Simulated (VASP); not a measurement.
# Zr2SbH (P1) in VASP: single point with PBE

Aim: the single point of Zr2SbH with PBE.

Program: VASP 6.6.1. These are calculated values, not measurements. Logs are shortened: lines on timing, memory, paths and dates and some standing lists are left out, and cuts for length are marked.

**1. The cell of the first run**

The typed cell holds 8 atoms: a = 3.333 Å, b = 3.567 Å, c = 13.749 Å, α = 86.18°, β = 85.17°, γ = 63.94°.

**2. Single point, PBE**

INCAR reads:

```
PREC     = Accurate       # precision mode
ENCUT    = 520            # plane-wave cutoff, eV
EDIFF    = 1E-6           # SCF threshold, eV
ISMEAR   = 0              # smearing method
SIGMA    = 0.1            # smearing width, eV
LREAL    = False          # projectors in reciprocal space
LASPH    = True           # aspherical terms in the spheres
NELM     = 80             # most SCF steps
ALGO     = Fast           # electronic algorithm
ISIF     = 2              # what is computed and relaxed
LWAVE    = False          # write WAVECAR
LCHARG   = False          # write CHGCAR
GGA      = PE             # functional
NBANDS   = 40             # bands
```

KPOINTS reads:

```
Automatic mesh
0
Gamma
  6 6 2
```

POSCAR reads:

```
Zr2SbH
1.0
    3.3331179089      0.0000000000      0.0000000000
    1.5675011844      3.2046404518      0.0000000000
    1.1578155034      0.4526477644     13.6923332021
Zr Sb H
4 2 2
Direct
    0.8121831033      0.3491982119      0.5770513753
    0.2450375619      0.8168728509      0.0775936033
    0.7248959363      0.2948195530      0.8935056606
    0.1605666690      0.7652874531      0.3953680872
    0.4462877101      0.9555450553      0.7343333716
    0.8667860256      0.4231156728      0.2360292121
    0.5929174281      0.1854093268      0.0408877145
    0.1513255657      0.7097518762      0.5452309754
```

Potentials or basis: VASP PAW PBE potentials, release 64 (Zr_sv, Sb, H).

Launch:

```
$ cat potpaw_PBE.64/Zr_sv/POTCAR potpaw_PBE.64/Sb/POTCAR potpaw_PBE.64/H/POTCAR > POTCAR
$ mpirun -np 1 vasp_std > vasp.out
```

OUTCAR:

```text
PREC = Accurate
   ENCUT = 520
   EDIFF = 1E-6
   ISMEAR = 0
   LREAL = False
   LASPH = True
   NELM = 80
   ISIF = 2
   GGA = PE

 ion  position               nearest neighbor table
   1  0.812  0.349  0.577-   8 2.06   8 2.07   8 2.11   5 2.95   5 2.97   5 2.98   4 3.16   4 3.21
                             4 3.28
   2  0.245  0.817  0.078-   7 2.07   7 2.11   7 2.12   6 2.96   6 2.97   6 3.00   3 3.12   3 3.14
                             3 3.61
   3  0.725  0.295  0.894-   7 2.08   5 2.97   5 2.99   5 2.99   2 3.12   2 3.14   2 3.61
   4  0.161  0.765  0.395-   8 2.06   6 2.97   6 2.99   6 3.00   1 3.16   1 3.21   1 3.28
   5  0.446  0.956  0.734-   1 2.95   1 2.97   3 2.97   1 2.98   3 2.99   3 2.99
   6  0.867  0.423  0.236-   2 2.96   4 2.97   2 2.97   4 2.99   2 3.00   4 3.00
   7  0.593  0.185  0.041-   2 2.07   3 2.08   2 2.11   2 2.12
   8  0.151  0.710  0.545-   4 2.06   1 2.06   1 2.07   1 2.11

  Warning from LATTYP: Got some problem with cell dimensions!
  Tried to take original basis but could not verify dimensions!
  LATTYP: Found a triclinic cell.
 ALAT       =     3.3331179089
 B/A-ratio  =     1.0977234635
 C/A-ratio  =     4.1248619981
 COS(alpha) =     0.0118019130
 COS(beta)  =     0.0842130235
 COS(gamma) =     0.4825616554

  Lattice vectors:

 A1 = (  -3.3331179089,   0.0000000000,   0.0000000000)
 A2 = (  -1.7656167245,   3.2046404518,   0.0000000000)
 A3 = (  -1.1578155034,  -0.4526477644, -13.6923332021)

Analysis of symmetry for initial positions (statically):
=====================================================================
 Subroutine PRICEL returns:
 Original cell was already a primitive cell.

 Routine SETGRP: Setting up the symmetry group for a
 triclinic supercell.

 Subroutine GETGRP returns: Found  1 space group operations
 (whereof  1 operations were pure point group operations)
 out of a pool of  2 trial point group operations.

The static configuration has the point symmetry C_1 .

Analysis of symmetry for dynamics (positions and initial velocities):
=====================================================================
 Subroutine PRICEL returns:
 Original cell was already a primitive cell.

 Routine SETGRP: Setting up the symmetry group for a
 triclinic supercell.

 Subroutine GETGRP returns: Found  1 space group operations
 (whereof  1 operations were pure point group operations)
 out of a pool of  2 trial point group operations.

The dynamic configuration has the point symmetry C_1 .

 Subroutine INISYM returns: Found  1 space group operations
 (whereof  1 operations are pure point group operations),
 and found     1 'primitive' translations

----------------------------------------------------------------------------------------

                                     Primitive cell

  volume of cell :     146.2539

  direct lattice vectors                    reciprocal lattice vectors
     3.333117909  0.000000000  0.000000000     0.300019389 -0.146749926 -0.020518130
     1.567501184  3.204640452  0.000000000     0.000000000  0.312047487 -0.010315817
     1.157815503  0.452647764 13.692333202     0.000000000  0.000000000  0.073033572

  length of vectors
     3.333117909  3.567461337 13.748651398     0.334616450  0.312217953  0.073033572

  position of ions in fractional coordinates (direct lattice)
     0.812183103  0.349198212  0.577051375
     0.245037562  0.816872851  0.077593603
     0.724895936  0.294819553  0.893505661
     0.160566669  0.765287453  0.395368087
     0.446287710  0.955545055  0.734333372
     0.866786026  0.423115673  0.236029212
     0.592917428  0.185409327  0.040887715
     0.151325566  0.709751876  0.545230975

  ion indices of the primitive-cell ions
   primitive index   ion index
                 1           1
                 2           2
                 3           3
                 4           4
                 5           5
                 6           6
                 7           7
                 8           8

----------------------------------------------------------------------------------------

 KPOINTS: Automatic mesh

Automatic generation of k-mesh.
 Grid dimensions read from file:
 generate k-points for:    6    6    2

 Generating k-lattice:

  Cartesian coordinates                     Fractional coordinates (reciprocal lattice)
     0.050003232 -0.024458321 -0.003419688     0.166666667  0.000000000  0.000000000
     0.000000000  0.052007915 -0.001719303     0.000000000  0.166666667  0.000000000
     0.000000000  0.000000000  0.036516786     0.000000000  0.000000000  0.500000000

  Length of vectors
     0.055769408  0.052036326  0.036516786

  Shift w.r.t. Gamma in fractional coordinates (k-lattice)
     0.000000000  0.000000000  0.000000000

 Subroutine IBZKPT returns following result:
 ===========================================

 Found     40 irreducible k-points:

 Following reciprocal coordinates:
            Coordinates               Weight
  0.000000  0.000000  0.000000      1.000000
  0.166667  0.000000  0.000000      2.000000
  0.333333  0.000000  0.000000      2.000000
  0.500000  0.000000  0.000000      1.000000
  0.000000  0.166667 -0.000000      2.000000
  0.166667  0.166667  0.000000      2.000000
[... 16 lines left out ...]
  0.333333  0.000000  0.500000      2.000000
  0.500000  0.000000  0.500000      1.000000
 [... further k-points ...]
   k-points           NKPTS =     40   k-points in BZ     NKDIM =     40   number of bands    NBANDS=     40
   number of dos      NEDOS =    301   number of ions     NIONS =      8
   total plane-waves  NPLWV =  84672
   dimension x,y,z NGX =    28 NGY =   28 NGZ =  108
   dimension x,y,z NGXF=    56 NGYF=   56 NGZF=  216
   ions per type =               4   2   2
   NGX,Y,Z   is equivalent  to a cutoff of  13.97, 13.05, 13.06 a.u.
   NGXF,Y,Z  is equivalent  to a cutoff of  27.93, 26.10, 26.12 a.u.
 SYSTEM =  unknown system
   PREC   = accura    normal or accurate (medium, high low for compatibility)
   ISTART =      0    job   : 0-new  1-cont  2-samecut
   ICHARG =      2    charge: 1-file 2-atom 10-const
   ISPIN  =      1    spin polarized calculation?
   LNONCOLLINEAR =      F non collinear calculations
   LSORBIT =      F    spin-orbit coupling
   LASPH  =      T    aspherical Exc in radial PAW
   ENCUT  =  520.0 eV  38.22 Ry    6.18 a.u.   6.20  6.63 25.56*2*pi/ulx,y,z
   NELM   =     80;   NELMIN=  2; NELMDL= -5     # of ELM steps
   EDIFF  = 0.1E-05   stopping-criterion for ELM
   LREAL  =      F    real-space projection
[... 7 lines left out ...]
   TEBEG  =    0.0;   TEEND  =   0.0 temperature during run
   PSTRESS=    0.0 pullay stress
   NELECT =      60.0000    total number of electrons
   NUPDOWN=      -1.0000    fix difference up-down
   EMIN   =  10.00;   EMAX   =-10.00  energy-range for DOS
   EFERMI =   0.00;   METHOD = LEGACY
   ISMEAR =     0;   SIGMA  =   0.10  broadening in eV -4-tet -1-fermi 0-gaus
   EFERMI_NEDOS =   21; number of points for ismear=-14 and -15
   IALGO  =     68    algorithm
   IMIX   =      4    mixing-type and parameters
     AMIX     =   0.40;   BMIX     =  1.00
     AMIX_MAG =   1.60;   BMIX_MAG =  1.00
  volume/ion in A,a.u.               =      18.28       123.37
  Fermi-wavevector in a.u.,A,eV,Ry     =   1.216436  2.298732 20.132781  1.479718
  Thomas-Fermi vector in A             =   2.351790
   LORBIT       =      0    0 simple, 1 ext, 2 COOP (PROOUT), +10 PAW based schemes
   GGA     = PE    functional components
   LHFCALC =     F    Hartree Fock is set to
   AEXX    =    0.0000 exact exchange contribution
   IVDW    =     0    specifies the selected vdW correction
   LEPSILON=     F    determine dielectric tensor
   LRPA    =     F    only Hartree local field effects (RPA)
 non-spin polarized calculation
 RMM-DIIS sequential band-by-band and
 Gauss-broadening in eV      SIGMA  =   0.10
  energy-cutoff  :      520.00
  volume of cell :      146.25
 maximum number of plane-waves:      3962
 NGX is ok and might be reduce to    28
   NGX = 13   NGY = 13   NGZ = 51

 number of electron      60.0000000 magnetization

 Free energy of the ion-electron system (eV)
  ---------------------------------------------------
  ext. energy  EPLUGINS =         0.00000000
  ---------------------------------------------------
  free energy    TOTEN  =       -52.70032337 eV

  energy without entropy =      -52.66217224  energy(sigma->0) =      -52.68124781

 E-fermi :   9.0635     XC(G=0): -10.9364

 val. band max:        9.0628863392   @ k =  -0.1667   0.3333   0.5000
 cond. band min:       9.0832279804   @ k =   0.1667   0.0000   0.5000
 fundamental gap:      0.0203416413
 Fermi energy:         9.0634625855

 k-point     1 :       0.0000    0.0000    0.0000
  band No.  band energies     occupation
      1     -40.0576      2.00000
      2     -39.9491      2.00000
      3     -39.9328      2.00000
      4     -39.8704      2.00000
      5     -18.3197      2.00000
      6     -18.2348      2.00000
[... 32 lines left out ...]
     39      11.3628      0.00000
     40      11.5987      0.00000

 k-point     2 :       0.1667    0.0000    0.0000
  band No.  band energies     occupation
      1     -40.0455      2.00000
      2     -39.9355      2.00000
      3     -39.9254      2.00000
      4     -39.8646      2.00000
      5     -18.2951      2.00000
      6     -18.2115      2.00000
[... 32 lines left out ...]
     39      11.2788      0.00000
     40      11.6372      0.00000

 k-point     3 :       0.3333    0.0000    0.0000
  band No.  band energies     occupation
      1     -40.0210      2.00000
      2     -39.9107      2.00000
      3     -39.9064      2.00000
      4     -39.8547      2.00000
      5     -18.3238      2.00000
      6     -18.2270      2.00000
[... 32 lines left out ...]
     39      11.6523      0.00000
     40      11.7419      0.00000

 k-point     4 :       0.5000    0.0000    0.0000
  band No.  band energies     occupation
      1     -40.0086      2.00000
      2     -39.9035      2.00000
      3     -39.8901      2.00000
      4     -39.8515      2.00000
      5     -18.4075      2.00000
      6     -18.2935      2.00000
[... 32 lines left out ...]
     39      12.3761      0.00000
     40      12.4875      0.00000
[... 772 lines left out ...]
     39      11.1098      0.00000
     40      11.5585      0.00000

 k-point    23 :       0.3333    0.0000    0.5000
  band No.  band energies     occupation
      1     -40.0210      2.00000
      2     -39.9107      2.00000
      3     -39.9064      2.00000
      4     -39.8547      2.00000
      5     -18.3237      2.00000
      6     -18.2267      2.00000
[... 32 lines left out ...]
     39      11.7233      0.00000
     40      11.8874      0.00000

 k-point    24 :       0.5000    0.0000    0.5000
  band No.  band energies     occupation
      1     -40.0086      2.00000
      2     -39.9035      2.00000
      3     -39.8901      2.00000
      4     -39.8515      2.00000
      5     -18.4074      2.00000
      6     -18.2934      2.00000
[... 32 lines left out ...]
     39      12.3188      0.00000
     40      12.7033      0.00000

 [... further k-points ...]

------------------------ aborting loop because EDIFF is reached ----------------------------------------

  FORCE on cell =-STRESS in cart. coord.  units (eV):
  Direction    XX          YY          ZZ          XY          YZ          ZX
  --------------------------------------------------------------------------------------
  -------------------------------------------------------------------------------------
  Total       -0.2512368      0.5217347      0.8790585      0.0556777     -0.1575132     -0.1808400
  in kB       -2.7522410      5.7154819      9.6298804      0.6099362     -1.7255204     -1.9810599
  external PRESSURE =       4.1977071 kB  Pullay stress =       0.0000000 kB

 VOLUME and BASIS-vectors are now :
 -----------------------------------------------------------------------------
  energy-cutoff  :      520.00
  volume of cell :      146.25
      direct lattice vectors                 reciprocal lattice vectors
     3.333117909  0.000000000  0.000000000     0.300019389 -0.146749926 -0.020518130
     1.567501184  3.204640452  0.000000000     0.000000000  0.312047487 -0.010315817
     1.157815503  0.452647764 13.692333202     0.000000000  0.000000000  0.073033572

 POSITION                                       TOTAL-FORCE (eV/Angst)
 -----------------------------------------------------------------------------------
      3.92259      1.38026      7.90118        -0.008173     -0.109323     -0.025717
      2.18703      2.65291      1.06244         0.022490     -0.012693     -0.064039
      3.91281      1.34923     12.23418        -0.023066     -0.000241      0.048498
      2.19254      2.63143      5.41351         0.014436      0.055238     -0.088773
      3.83557      3.39457     10.05474        -0.008988      0.011867      0.094856
      3.82561      1.46277      3.23179         0.016719      0.004827      0.078577
      2.31423      0.61268      0.55985         0.026608      0.013993     -0.036840
      2.24820      2.52130      7.46548        -0.040026      0.036332     -0.006560
 -----------------------------------------------------------------------------------
    total drift:                               -0.000511     -0.000582      0.002023

  FREE ENERGIE OF THE ION-ELECTRON SYSTEM (eV)
  ---------------------------------------------------
  free  energy   TOTEN  =       -52.7003233709 eV

  energy  without entropy=      -52.6621722407  energy(sigma->0) =      -52.68124781
```

Wall time 18 min (1 thread of Oxide Virtual Turin-like, shared host); peak memory 0.36 GiB.

What came out:

```yaml
Free_energy: -52.7003 eV
Pressure: 0.4 GPa
Largest_force: 0.113 eV/Å
Band_gap_on_the_k_mesh: zero (bands 30 and 31 overlap by 0.68 eV)
```

Forces on the atoms (eV/Å):
```
Zr  -0.008 -0.109 -0.026
Zr   0.022 -0.013 -0.064
Zr  -0.023  0.000  0.048
Zr   0.014  0.055 -0.089
Sb  -0.009  0.012  0.095
Sb   0.017  0.005  0.079
H    0.027  0.014 -0.037
H   -0.040  0.036 -0.007
```

Levels at points of the mesh, in eV from the Fermi level:
```
           k point  band 27  band 28  band 29  band 30  band 31  band 32  band 33  band 34
(0.00, 0.00, 0.00)    -0.18     0.10     0.28     0.33     0.52     0.76     1.00     1.10
(0.50, 0.00, 0.00)    -1.33    -1.21    -0.96    -0.76     0.07     0.61     1.04     1.55
(0.00, 0.50, 0.00)    -1.35    -1.25    -0.29     0.02     0.13     0.41     1.80     2.10
(0.50, 0.50, 0.00)    -1.45    -1.33    -1.09    -1.06     0.10     0.55     1.37     1.96
(0.00, 0.00, 0.50)    -0.03     0.05     0.29     0.42     0.60     0.76     0.80     1.01
(0.50, 0.00, 0.50)    -1.47    -1.13    -1.00    -0.67     0.04     0.67     0.81     2.08
(0.00, 0.50, 0.50)    -1.55    -1.13    -0.33     0.07     0.10     0.51     1.41     2.29
(0.50, 0.50, 0.50)    -1.44    -1.38    -1.31    -1.19     0.57     0.81     0.92     1.24
```

Caveat: spin-orbit coupling is left out, which moves the levels of the heavy elements.

The gap in the log of VASP goes by the Fermi energy; the results here count the filled bands.